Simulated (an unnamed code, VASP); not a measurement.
Two plane-wave programs on AlN

The input POSCAR:

```
AlN
1.0
    1.5533326688     -2.6904511034      0.0000000000
    0.0000000000      0.0000000000     -4.9784048385
    9.8377217911      4.4841748540      1.6593023327
Al N
8 8
Direct
    0.2222500000      1.2760570977      0.8333333333
   -0.0277750000      1.0260820977      0.0833333333
    0.3889000000      1.1094070977      0.3333333333
   -0.1944250000      1.1927320977      0.5833333333
   -0.3055250000      0.8038320977      0.9166666667
    0.4444500000      0.5538570977      0.1666666667
   -0.1388750000      0.6371820977      0.4166666667
    0.2778000000      0.7205070977      0.6666666667
    0.2222500000      0.8944429023      0.8333333333
   -0.0277750000      0.6444679023      0.0833333333
    0.3889000000      0.7277929023      0.3333333333
   -0.1944250000      0.8111179023      0.5833333333
   -0.3055250000      0.4222179023      0.9166666667
    0.4444500000      0.1722429023      0.1666666667
   -0.1388750000      0.2555679023      0.4166666667
    0.2778000000      0.3388929023      0.6666666667
```

File INCAR.step1:

```
SYSTEM = AlN
PREC = Accurate ; ENCUT = 520
ISMEAR = 0 ; SIGMA = 0.05
LREAL = Auto ; LASPH = .TRUE.
NELM = 100 ; NBANDS = 46
GGA = PE ; ALGO = Normal
EDIFF = 1E-4 ; LWAVE = .TRUE.
LCHARG = .FALSE.
```

Contents of INCAR.step2:

```
SYSTEM = AlN
PREC = Accurate ; ENCUT = 520
EDIFF = 1E-6 ; ISMEAR = 0
SIGMA = 0.05 ; LREAL = Auto
LASPH = .TRUE. ; NELM = 100
ALGO = Normal ; ISIF = 2
LWAVE = .FALSE. ; LCHARG = .FALSE.
METAGGA = R2SCAN ; LMIXTAU = .TRUE.
NBANDS = 46 ; ISTART = 1
```

Contents of KPOINTS:

```
Automatic mesh
0
G
  7 5 2
  0 0 0
```

Input for the unnamed code:

```yaml
crystal:
  lattice:
    - [1.5533326688, -2.6904511034, 0.0]
    - [0.0, 0.0, -4.9784048385]
    - [9.8377217911, 4.484174854, 1.6593023327]
  atoms:
    - { symbol: Al, position: [0.22225, 1.2760570977, 0.8333333333] }
    - { symbol: Al, position: [-0.027775, 1.0260820977, 0.0833333333] }
    - { symbol: Al, position: [0.3889, 1.1094070977, 0.3333333333] }
    - { symbol: Al, position: [-0.194425, 1.1927320977, 0.5833333333] }
    - { symbol: Al, position: [-0.305525, 0.8038320977, 0.9166666667] }
    - { symbol: Al, position: [0.44445, 0.5538570977, 0.1666666667] }
    - { symbol: Al, position: [-0.138875, 0.6371820977, 0.4166666667] }
    - { symbol: Al, position: [0.2778, 0.7205070977, 0.6666666667] }
    - { symbol: "N", position: [0.22225, 0.8944429023, 0.8333333333] }
    - { symbol: "N", position: [-0.027775, 0.6444679023, 0.0833333333] }
    - { symbol: "N", position: [0.3889, 0.7277929023, 0.3333333333] }
    - { symbol: "N", position: [-0.194425, 0.8111179023, 0.5833333333] }
    - { symbol: "N", position: [-0.305525, 0.4222179023, 0.9166666667] }
    - { symbol: "N", position: [0.44445, 0.1722429023, 0.1666666667] }
    - { symbol: "N", position: [-0.138875, 0.2555679023, 0.4166666667] }
    - { symbol: "N", position: [0.2778, 0.3388929023, 0.6666666667] }
basis:
  ecutwfc: 500
kpoints:
  mp_grid: { grid: [7, 5, 2] }
hamiltonian:
  xc: r2scan
scf:
  occupations: { method: gaussian, width: 0.05 }
output:
  forces: true
  stress: true
  eigenvalues: true
```

Alike in both runs: task single point; functional r2SCAN; k mesh 7 × 5 × 2; occupations gaussian, width 0.05 eV; no spin polarisation.

|  | VASP | unnamed code |
| --- | --- | --- |
| version | VASP 6.6.1 | unnamed code |
| potentials or method | VASP PAW PBE potentials, release 64 (Al, N) | scalar-relativistic, plane waves, PAW |
| plane-wave cutoff (eV) | 520 | 500 |
| valence electrons in the cell | 64 | 64 |

VASP gave:

- gap on the k mesh at the Fermi level (eV): 0.02
- least direct gap on the mesh (eV): 0.06
- pressure (GPa): 2.8
- traceless stress, the component that is largest in VASP (GPa): -7.80
- rms of the force components (eV/Å): 1.370

Task: What did the unnamed code give for the same quantities?

Result: gap on the k mesh at the Fermi level (eV): 0.02; least direct gap on the mesh (eV): 0.06; pressure (GPa): 3.2; traceless stress, the component that is largest in VASP (GPa): -7.85; rms of the force components (eV/Å): 1.376.

VASP's potentials were made for PBE, not for r2SCAN. Atom by atom the forces differ by 0.010 eV/Å (rms over components).

Run times:

|  | unnamed code | VASP |
| --- | --- | --- |
| wall time | 43 s | not given |
| run on | 2 threads | 1 core |
| processor | Arm Neoverse V1 | Intel Xeon Platinum 8488C (Sapphire Rapids) |
| launch command | `dft run input.yaml --threads 2 --pin off --max-ram 5120MiB --backend cpu --events-out ev --progress --plain --runs-dir out` | `mpirun -np 1 vasp_std > vasp.out` |

Each time is that of a single run on a shared host, so it is rough. A time includes anything else that the run computed. The unnamed code was a development build. These times show the scale of the cost.
